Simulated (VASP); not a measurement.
Set up this calculation in VASP 6.6.1, as the native input.

```yaml
Task: single point
Functional: r2SCAN
Potentials_or_basis: VASP PAW PBE potentials, release 64 (Cs_sv, H)
Cutoff: 520 eV
k_mesh: 6 × 6 × 6
Occupations: gaussian, width 0.05 eV
Spin: no spin polarisation
Dipole_correction: no
Further_INCAR_settings: ALGO = Normal; EDIFF = 1e-07; NBANDS = 12
```

The system is CsH.

```
CELL_PARAMETERS angstrom
0.00000 3.18800 3.31552
3.18800 0.00000 3.31552
3.18800 3.18800 0.00000
ATOMIC_POSITIONS crystal
Cs 0.00000 0.00000 0.00000
H 0.50000 0.50000 0.50000
```

This cell differs from its parent crystal: strain +0.000 along x and y, +0.040 along z.

The input as run:

POSCAR

```
CsH
1.0
    0.0000000000      3.1880000000      3.3155200000
    3.1880000000      0.0000000000      3.3155200000
    3.1880000000      3.1880000000      0.0000000000
Cs H
1 1
Direct
    0.0000000000      0.0000000000      0.0000000000
    0.5000000000      0.5000000000      0.5000000000
```

INCAR.step1

```
SYSTEM = CsH
PREC = Accurate
ENCUT = 520
ISMEAR = 0
SIGMA = 0.05
LREAL = .False.
LASPH = .True.
NELM = 60
NBANDS = 12
GGA = PE
ALGO = Normal
EDIFF = 1E-4
LWAVE = .True.
LCHARG = .False.
```

INCAR.step2

```
SYSTEM = CsH
PREC = Accurate
ENCUT = 520
EDIFF = 1E-7
ISMEAR = 0
SIGMA = 0.05
LREAL = .False.
LASPH = .True.
NELM = 60
ALGO = Normal
ISIF = 2
LWAVE = .False.
LCHARG = .False.
METAGGA = R2SCAN
LMIXTAU = .True.
NBANDS = 12
ISTART = 1
```

KPOINTS

```
regular mesh
0
Gamma
  6 6 6
  0 0 0
```

Potentials or basis: VASP PAW PBE potentials, release 64 (Cs_sv, H).

Launch:

```bash
$ cat potpaw_PBE.64/Cs_sv/POTCAR potpaw_PBE.64/H/POTCAR > POTCAR
$ cp INCAR.step1 INCAR
$ mpirun -np 1 vasp_std > vasp.out
$ cp INCAR.step2 INCAR
$ mpirun -np 1 vasp_std > vasp.out
```

It gave:

```yaml
Pressure: -0.3 GPa
Band_gap_on_the_k_mesh: 2.70 eV
```

Caveat: the cell differs from its parent crystal (strain +0.000 along x and y, +0.040 along z); the PAW data sets were made with another functional, which shifts forces and pressure a little; spin-orbit coupling is left out, which moves the levels of the heavy elements.

It took 95 s on 1 thread of Intel Xeon 8481C (shared host), peak memory 0.23 GiB.
